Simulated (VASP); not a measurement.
# HfSi20H10 in VASP: notebook

HfSi20H10 is run at these levels: LDA; tasks: single point.

Everything below comes from runs of VASP 6.6.1. Logs are shortened: lines on timing, memory, paths and dates and some standing lists are left out, and cuts for length are marked.

## (1) The cell of the first run

The cell holds a slab with vacuum, 31 atoms: a = 7.679 Å, b = 7.679 Å, c = 18.254 Å, α = 90.00°, β = 90.00°, γ = 90.00°.

## (2) Single point, LDA

Input file INCAR:

```
PREC = Accurate ; ENCUT = 400
EDIFF = 1E-6 ; ISMEAR = -1
SIGMA = 0.02 ; LREAL = Auto
LASPH = True ; NELM = 120
ALGO = Normal ; ISIF = 2
LWAVE = False ; LCHARG = False
GGA = CA ; NBANDS = 71
GGA_COMPAT = False ; NELMDL = -8
```

Input file KPOINTS:

```
regular mesh
0
Gamma
  1 1 1
```

Input file POSCAR:

```
HfSi20H10
1.0
    7.6791800000      0.0000000000      0.0000000000
    0.0000000000      7.6791800000      0.0000000000
    0.0000000000      0.0000000000     18.2543620000
H Si Hf
10 20 1
Direct
    0.4093926695      0.0000000000      0.0547814270
    0.0906086327      0.0000000000      0.0547814270
    0.9093939718      0.0000000000      0.0547814270
    0.5906099349      0.0000000000      0.0547814270
    0.4093926695      0.5000013022      0.0547814270
    0.0906086327      0.5000013022      0.0547814270
    0.9093939718      0.5000013022      0.0547814270
    0.5906099349      0.5000013022      0.0547814270
    0.2376165163      0.4008110241      0.4642945067
    0.8053724486      0.4765873440      0.4580001207
    0.2500006511      0.0000000000      0.1021947521
    0.7500019533      0.0000000000      0.1021947521
    0.2500006511      0.5000013022      0.1021947521
    0.7500019533      0.5000013022      0.1021947521
    0.2174320696      0.2437760282      0.1742542413
    0.7334767514      0.2594287411      0.1740077248
    0.2501178511      0.7496763977      0.1783354576
    0.7468635974      0.7474886642      0.1844052397
   -0.0190905800      0.2212996700      0.2438266536
    0.4800772999      0.3096945247      0.2378938250
   -0.0040759560      0.7215744389      0.2562346468
    0.4843616115      0.7845499129      0.2437937847
    0.0065241341     -0.0220596470      0.3275326741
    0.5107837035      0.0655929409      0.3002022202
    0.0118241791      0.4448782292      0.3221640943
    0.5228422826      0.5112785480      0.3319590134
    0.2707841202      0.0300422701      0.3862912327
    0.7639227105      0.0618685849      0.3927663974
    0.2661091419      0.3450759065      0.3852229949
    0.7697827112      0.3725007097      0.3889371757
    0.5128281926      0.8328753851      0.3878141564
```

Potentials or basis: VASP PAW LDA potentials, release 64 (H, Si, Hf_pv).

On the command line:

```
> cat potpaw_LDA.64/H/POTCAR potpaw_LDA.64/Si/POTCAR potpaw_LDA.64/Hf_pv/POTCAR > POTCAR
> mpirun -np 1 vasp_gam > vasp.out
```

OUTCAR:

```text
PREC = Accurate
   ENCUT = 400
   EDIFF = 1E-6
   ISMEAR = -1
   LREAL = Auto
   LASPH = True
   NELM = 120
   ISIF = 2
   GGA = CA
   NELMDL = -8

 ion  position               nearest neighbor table
   1  0.409  0.000  0.055-  11 1.50
   2  0.091  0.000  0.055-  11 1.50
   3  0.909  0.000  0.055-  12 1.50
   4  0.591  0.000  0.055-  12 1.50
   5  0.409  0.500  0.055-  13 1.50
   6  0.091  0.500  0.055-  13 1.50
   7  0.909  0.500  0.055-  14 1.50
   8  0.591  0.500  0.055-  14 1.50
   9  0.238  0.401  0.464-  29 1.52
  10  0.805  0.477  0.458-  30 1.52
  11  0.250  0.000  0.102-   1 1.50   2 1.50  15 2.30  17 2.37
  12  0.750  0.000  0.102-   4 1.50   3 1.50  16 2.39  18 2.45
  13  0.250  0.500  0.102-   5 1.50   6 1.50  17 2.37  15 2.38
  14  0.750  0.500  0.102-   8 1.50   7 1.50  16 2.27  18 2.42
  15  0.217  0.244  0.174-  19 2.22  11 2.30  13 2.38  20 2.38
  16  0.733  0.259  0.174-  14 2.27  20 2.30  19 2.31  12 2.39
  17  0.250  0.750  0.178-  22 2.18  13 2.37  11 2.37  21 2.42
  18  0.747  0.747  0.184-  22 2.31  21 2.33  14 2.42  12 2.45
  19  0.981  0.221  0.244-  15 2.22  25 2.25  16 2.31  23 2.42
  20  0.480  0.310  0.238-  24 2.21  16 2.30  26 2.34  15 2.38
  21  0.996  0.722  0.256-  18 2.33  23 2.36  17 2.42  25 2.45
  22  0.484  0.785  0.244-  17 2.18  18 2.31  24 2.40  26 2.66  31 2.66
  23  0.007  0.978  0.328-  28 2.30  27 2.33  21 2.36  19 2.42
  24  0.511  0.066  0.300-  20 2.21  31 2.40  22 2.40  27 2.44  28 2.58
  25  0.012  0.445  0.322-  19 2.25  30 2.29  29 2.39  21 2.45
  26  0.523  0.511  0.332-  20 2.34  30 2.41  29 2.54  22 2.66  31 2.67
  27  0.271  0.030  0.386-  23 2.33  31 2.40  29 2.42  24 2.44
  28  0.764  0.062  0.393-  23 2.30  30 2.39  24 2.58  31 2.61
  29  0.266  0.345  0.385-   9 1.52  25 2.39  27 2.42  26 2.54
  30  0.770  0.373  0.389-  10 1.52  25 2.29  28 2.39  26 2.41
  31  0.513  0.833  0.388-  27 2.40  24 2.40  28 2.61  22 2.66  26 2.67

  LATTYP: Found a simple tetragonal cell.
 ALAT       =     7.6791800000
 C/A-ratio  =     2.3771238596

  Lattice vectors:

 A1 = (   7.6791800000,   0.0000000000,   0.0000000000)
 A2 = (   0.0000000000,   7.6791800000,   0.0000000000)
 A3 = (   0.0000000000,   0.0000000000,  18.2543620000)

Analysis of symmetry for initial positions (statically):
=====================================================================
 Subroutine PRICEL returns:
 Original cell was already a primitive cell.

 Routine SETGRP: Setting up the symmetry group for a
 simple tetragonal supercell.

 Subroutine GETGRP returns: Found  1 space group operations
 (whereof  1 operations were pure point group operations)
 out of a pool of 16 trial point group operations.

The static configuration has the point symmetry C_1 .

Analysis of symmetry for dynamics (positions and initial velocities):
=====================================================================
 Subroutine PRICEL returns:
 Original cell was already a primitive cell.

 Routine SETGRP: Setting up the symmetry group for a
 simple tetragonal supercell.

 Subroutine GETGRP returns: Found  1 space group operations
 (whereof  1 operations were pure point group operations)
 out of a pool of 16 trial point group operations.

The dynamic configuration has the point symmetry C_1 .

 Subroutine INISYM returns: Found  1 space group operations
 (whereof  1 operations are pure point group operations),
 and found     1 'primitive' translations

----------------------------------------------------------------------------------------

                                     Primitive cell

  volume of cell :    1076.4562

  direct lattice vectors                    reciprocal lattice vectors
     7.679180000  0.000000000  0.000000000     0.130222237  0.000000000  0.000000000
     0.000000000  7.679180000  0.000000000     0.000000000  0.130222237  0.000000000
     0.000000000  0.000000000 18.254362000     0.000000000  0.000000000  0.054781427

  length of vectors
     7.679180000  7.679180000 18.254362000     0.130222237  0.130222237  0.054781427

  position of ions in fractional coordinates (direct lattice)
     0.409392670  0.000000000  0.054781427
     0.090608633  0.000000000  0.054781427
     0.909393972  0.000000000  0.054781427
     0.590609935  0.000000000  0.054781427
     0.409392670  0.500001302  0.054781427
     0.090608633  0.500001302  0.054781427
[... 23 lines left out ...]
     0.769782711  0.372500710  0.388937176
     0.512828193  0.832875385  0.387814156

  ion indices of the primitive-cell ions
   primitive index   ion index
                 1           1
                 2           2
                 3           3
                 4           4
                 5           5
                 6           6
[... 23 lines left out ...]
                30          30
                31          31

----------------------------------------------------------------------------------------

 KPOINTS: regular mesh

Automatic generation of k-mesh.
 Grid dimensions read from file:
 generate k-points for:    1    1    1

 Generating k-lattice:

  Cartesian coordinates                     Fractional coordinates (reciprocal lattice)
     0.130222237  0.000000000  0.000000000     1.000000000  0.000000000  0.000000000
     0.000000000  0.130222237  0.000000000     0.000000000  1.000000000  0.000000000
     0.000000000  0.000000000  0.054781427     0.000000000  0.000000000  1.000000000

  Length of vectors
     0.130222237  0.130222237  0.054781427

  Shift w.r.t. Gamma in fractional coordinates (k-lattice)
     0.000000000  0.000000000  0.000000000

 Subroutine IBZKPT returns following result:
 ===========================================

 Found      1 irreducible k-points:

 Following reciprocal coordinates:
            Coordinates               Weight
  0.000000  0.000000  0.000000      1.000000
   k-points           NKPTS =      1   k-points in BZ     NKDIM =      1   number of bands    NBANDS=     71
   number of dos      NEDOS =    301   number of ions     NIONS =     31
   total plane-waves  NPLWV = 300000
   dimension x,y,z NGX =    50 NGY =   50 NGZ =  120
   dimension x,y,z NGXF=   100 NGYF=  100 NGZF=  240
   ions per type =              10  20   1
   NGX,Y,Z   is equivalent  to a cutoff of  10.82, 10.82, 10.93 a.u.
   NGXF,Y,Z  is equivalent  to a cutoff of  21.65, 21.65, 21.86 a.u.
 SYSTEM =  unknown system
   PREC   = accura    normal or accurate (medium, high low for compatibility)
   ISTART =      0    job   : 0-new  1-cont  2-samecut
   ICHARG =      2    charge: 1-file 2-atom 10-const
   ISPIN  =      1    spin polarized calculation?
   LNONCOLLINEAR =      F non collinear calculations
   LSORBIT =      F    spin-orbit coupling
   LASPH  =      T    aspherical Exc in radial PAW
   ENCUT  =  400.0 eV  29.40 Ry    5.42 a.u.  12.52 12.52 29.77*2*pi/ulx,y,z
   NELM   =    120;   NELMIN=  2; NELMDL= -8     # of ELM steps
   EDIFF  = 0.1E-05   stopping-criterion for ELM
   LREAL  =      T    real-space projection
   EDIFFG = 0.1E-04   stopping-criterion for IOM
   NSW    =      0    number of steps for IOM
   IBRION =     -1    ionic relax: 0-MD 1-quasi-New 2-CG
   NFREE  =      0    steps in history (QN), initial steepest desc. (CG)
   ISIF   =      2    stress and relaxation
   ISYM   =      2    0-nonsym 1-usesym 2-fastsym
   POTIM  = 0.5000    time-step for ionic-motion
   TEBEG  =    0.0;   TEEND  =   0.0 temperature during run
   PSTRESS=    0.0 pullay stress
   NELECT =     100.0000    total number of electrons
   NUPDOWN=      -1.0000    fix difference up-down
   EMIN   =  10.00;   EMAX   =-10.00  energy-range for DOS
   EFERMI =   0.00;   METHOD = LEGACY
   ISMEAR =    -1;   SIGMA  =   0.02  broadening in eV -4-tet -1-fermi 0-gaus
   EFERMI_NEDOS =   21; number of points for ismear=-14 and -15
   IALGO  =     38    algorithm
   IMIX   =      4    mixing-type and parameters
     AMIX     =   0.40;   BMIX     =  1.00
     AMIX_MAG =   1.60;   BMIX_MAG =  1.00
  volume/ion in A,a.u.               =      34.72       234.33
  Fermi-wavevector in a.u.,A,eV,Ry     =   0.741440  1.401119  7.479576  0.549733
  Thomas-Fermi vector in A             =   1.836081
   LORBIT       =      0    0 simple, 1 ext, 2 COOP (PROOUT), +10 PAW based schemes
   GGA     = CA    functional components
   LHFCALC =     F    Hartree Fock is set to
   AEXX    =    0.0000 exact exchange contribution
   IVDW    =     0    specifies the selected vdW correction
   LEPSILON=     F    determine dielectric tensor
   LRPA    =     F    only Hartree local field effects (RPA)
 non-spin polarized calculation
  energy-cutoff  :      400.00
  volume of cell :     1076.46
 maximum number of plane-waves:      9794
 NGX is ok and might be reduce to    50

 number of electron     100.0000000 magnetization

 number of electron      99.9999981 magnetization

 Free energy of the ion-electron system (eV)
  ---------------------------------------------------
  ext. energy  EPLUGINS =         0.00000000
  ---------------------------------------------------
  free energy    TOTEN  =      -150.30349860 eV

  energy without entropy =     -150.30349479  energy(sigma->0) =     -150.30349669

 E-fermi :  -0.4242     XC(G=0):  -4.8929

 val. band max:       -0.6754359812   @ k =   0.0000   0.0000   0.0000
 cond. band min:      -0.1729948017   @ k =   0.0000   0.0000   0.0000
 fundamental gap:      0.5024411795
 Fermi energy:        -0.4242153737

 k-point     1 :       0.0000    0.0000    0.0000
  band No.  band energies     occupation
      1     -31.2523      2.00000
      2     -30.9902      2.00000
      3     -30.8474      2.00000
      4     -12.1472      2.00000
      5     -10.8958      2.00000
      6     -10.3679      2.00000
[... 54 lines left out ...]
     61       1.9614      0.00000
     62       1.9888      0.00000
 [bands above 62 left out]

------------------------ aborting loop because EDIFF is reached ----------------------------------------

  FORCE on cell =-STRESS in cart. coord.  units (eV):
  Direction    XX          YY          ZZ          XY          YZ          ZX
  --------------------------------------------------------------------------------------
  -------------------------------------------------------------------------------------
  Total       30.5246325     -1.8729434     -4.3283625     -2.0277251      0.3550302     -2.0191654
  in kB       45.4322947     -2.7876540     -6.4422541     -3.0180283      0.5284203     -3.0052882
  external PRESSURE =      12.0674622 kB  Pullay stress =       0.0000000 kB

 VOLUME and BASIS-vectors are now :
 -----------------------------------------------------------------------------
  energy-cutoff  :      400.00
  volume of cell :     1076.46
      direct lattice vectors                 reciprocal lattice vectors
     7.679180000  0.000000000  0.000000000     0.130222237  0.000000000  0.000000000
     0.000000000  7.679180000  0.000000000     0.000000000  0.130222237  0.000000000
     0.000000000  0.000000000 18.254362000     0.000000000  0.000000000  0.054781427

 POSITION                                       TOTAL-FORCE (eV/Angst)
 -----------------------------------------------------------------------------------
      3.14380      0.00000      1.00000        -0.732703     -0.029289      0.137432
      0.69580      0.00000      1.00000         0.756223     -0.039879      0.066825
      6.98340      0.00000      1.00000        -0.741640      0.066836      0.160436
      4.53540      0.00000      1.00000         0.780005     -0.290120      0.065168
      3.14380      3.83960      1.00000        -0.786167     -0.166384      0.159694
      0.69580      3.83960      1.00000         0.744937      0.348785     -0.065492
[... 23 lines left out ...]
      5.91130      2.86050      7.09980         0.378205      0.496576     -0.235935
      3.93810      6.39580      7.07930         1.129641     -1.336789     -0.141608
 -----------------------------------------------------------------------------------
    total drift:                               -0.000075      0.009671      0.004109

  FREE ENERGIE OF THE ION-ELECTRON SYSTEM (eV)
  ---------------------------------------------------
  free  energy   TOTEN  =      -150.3034985966 eV

  energy  without entropy=     -150.3034947930  energy(sigma->0) =     -150.30349669
```

Wall time 1.8 min (1 thread of Intel Xeon (Emerald Rapids), shared host); peak memory 0.46 GiB.

What came out:

| Quantity | Value |
| --- | --- |
| Free energy | -150.3035 eV |
| Largest force | 2.123 eV/Å |

Forces in eV/Å, atoms in the order of the input:
```
H   -0.733 -0.029  0.137
H    0.756 -0.040  0.067
H   -0.742  0.067  0.160
H    0.780 -0.290  0.065
H   -0.786 -0.166  0.160
H    0.745  0.349 -0.065
H   -0.696  0.131  0.038
H    0.830  0.064  0.085
H    0.047  0.003 -0.101
H   -0.340 -0.301  0.191
Si  -0.004 -0.323  0.203
Si  -0.248  0.053  0.858
Si  -0.347 -0.241  0.288
Si   0.135  0.767  0.206
Si   1.378  0.816 -0.596
Si   0.371 -0.920 -0.444
Si  -1.740 -0.240 -0.784
Si  -0.207 -0.033 -1.047
Si  -0.677 -0.689  0.217
Si  -0.285  0.273 -0.536
Si   0.633 -0.144  0.469
Si   1.775 -0.059  1.162
Si   0.013  0.199 -1.028
Si   0.242 -0.229  0.161
Si   0.513  0.475 -0.036
Si  -0.947 -0.084  0.367
Si  -1.176  0.936  0.041
Si  -0.773 -0.251  0.150
Si  -0.027  0.746 -0.012
Si   0.378  0.497 -0.236
Hf   1.130 -1.337 -0.142
```

Caveat: the k points lie up to 0.82 Å⁻¹ apart, too coarse for converged energies, forces and pressures; there is no dipole correction, which matters where the two faces differ; spin-orbit coupling is left out, which moves the levels of the heavy elements.

## (3) Single point, LDA

Input file INCAR:

```
  PREC = Accurate
  ENCUT = 400
  EDIFF = 1E-6
  ISMEAR = -1
  SIGMA = 0.02
  LREAL = Auto
  LASPH = True
  NELM = 120
  ALGO = Normal
  ISIF = 2
  LWAVE = False
  LCHARG = True
  LELF = True
  LVHAR = True
  NBANDS = 71
  GGA_COMPAT = False
  NELMDL = -8
```

KPOINTS is that of step 2.

Input file POSCAR:

```
HfSi20H10
1.0
    7.6791800000      0.0000000000      0.0000000000
    0.0000000000      7.6791800000      0.0000000000
    0.0000000000      0.0000000000     18.2543620000
H Si Hf
10 20 1
Direct
    0.4093926695      0.0000000000      0.0547814270
    0.0906086327      0.0000000000      0.0547814270
    0.9093939718      0.0000000000      0.0547814270
    0.5906099349      0.0000000000      0.0547814270
    0.4093926695      0.5000013022      0.0547814270
    0.0906086327      0.5000013022      0.0547814270
    0.9093939718      0.5000013022      0.0547814270
    0.5906099349      0.5000013022      0.0547814270
    0.3129240362      0.4479124073      0.4669294933
    0.7484523087      0.4311788498      0.4694056138
    0.2500006511      0.0000000000      0.1021947521
    0.7500019533      0.0000000000      0.1021947521
    0.2500006511      0.5000013022      0.1021947521
    0.7500019533      0.5000013022      0.1021947521
    0.2458465617      0.2624498970      0.1785491051
    0.7663578663      0.2551444295      0.1772562635
    0.2922447449      0.7474365753      0.1687377516
    0.7810469347      0.7568255986      0.1733667821
    0.0169809797      0.2307668267      0.2503730341
    0.5157581929      0.2770608320      0.2436075279
    0.0307454702      0.7471500863      0.2453331428
    0.5235585049      0.7486736865      0.2560757807
    0.0453954719     -0.0132436015      0.3220490533
    0.5288585500      0.0368789376      0.3193373726
    0.0153922684      0.4761836550      0.3272094637
    0.5055878362      0.4938548126      0.3323370053
    0.2792094989      0.0317742259      0.3880716291
    0.7896546246      0.0312012480      0.3872608640
    0.2515502957      0.3675783091      0.3918022443
    0.7810208903      0.3636325754      0.3892658642
    0.5312937058      0.8004630703      0.4010055240
```

Potentials or basis: VASP PAW LDA potentials, release 64 (H, Si, Hf_pv).

On the command line:

```
> cat potpaw_LDA.64/H/POTCAR potpaw_LDA.64/Si/POTCAR potpaw_LDA.64/Hf_pv/POTCAR > POTCAR
> mpirun -np 1 vasp_gam > vasp.out
```

Wall time 100 s (1 thread of Intel Xeon (Emerald Rapids), shared host); peak memory 0.46 GiB.

It converged, with:

```yaml
Free_energy: -149.4621 eV
Largest_force: 1.949 eV/Å
```

Forces on the atoms (eV/Å):
```
H   -0.857  0.182 -0.061
H    0.719 -0.222  0.199
H   -0.814  0.058 -0.029
H    0.727 -0.146  0.212
H   -0.842 -0.320 -0.097
H    0.745  0.299  0.149
H   -0.885  0.020 -0.101
H    0.704  0.024  0.235
H   -0.631 -0.397 -0.453
H    0.278 -0.292 -0.626
Si   0.526  0.879  0.361
Si   0.296  0.926  0.249
Si   0.363  0.020 -0.364
Si   0.668  0.375  0.184
Si   1.531 -0.990 -0.690
Si   0.339 -0.561 -0.339
Si  -1.033  0.193  1.355
Si  -1.208 -0.845  0.862
Si  -1.105  0.622  0.095
Si  -0.751 -0.095 -0.321
Si   0.715 -1.004  0.553
Si   0.642  0.161 -1.044
Si  -1.326  0.047 -0.704
Si   0.338  0.818 -1.708
Si   0.129 -0.141 -0.271
Si   0.642 -0.405  0.360
Si   0.468  0.415  1.437
Si  -0.141  0.019  0.486
Si   0.923  0.254  0.099
Si  -1.098  0.288  0.291
Hf  -0.063 -0.184 -0.321
```

Levels at points of the mesh, in eV from the Fermi level:
| k point | band 46 | band 47 | band 48 | band 49 | band 50 | band 51 | band 52 | band 53 | band 54 | band 55 |
| --- | --- | --- | --- | --- | --- | --- | --- | --- | --- | --- |
| (0.00, 0.00, 0.00) | -1.06 | -1.01 | -0.88 | -0.63 | -0.30 | 0.30 | 0.48 | 0.70 | 1.02 | 1.14 |

Caveat: the k points lie up to 0.82 Å⁻¹ apart, too coarse for converged energies, forces and pressures; the atoms stand as in a frame of molecular dynamics; there is no dipole correction, which matters where the two faces differ; spin-orbit coupling is left out, which moves the levels of the heavy elements.

[end of part 1 of 2]
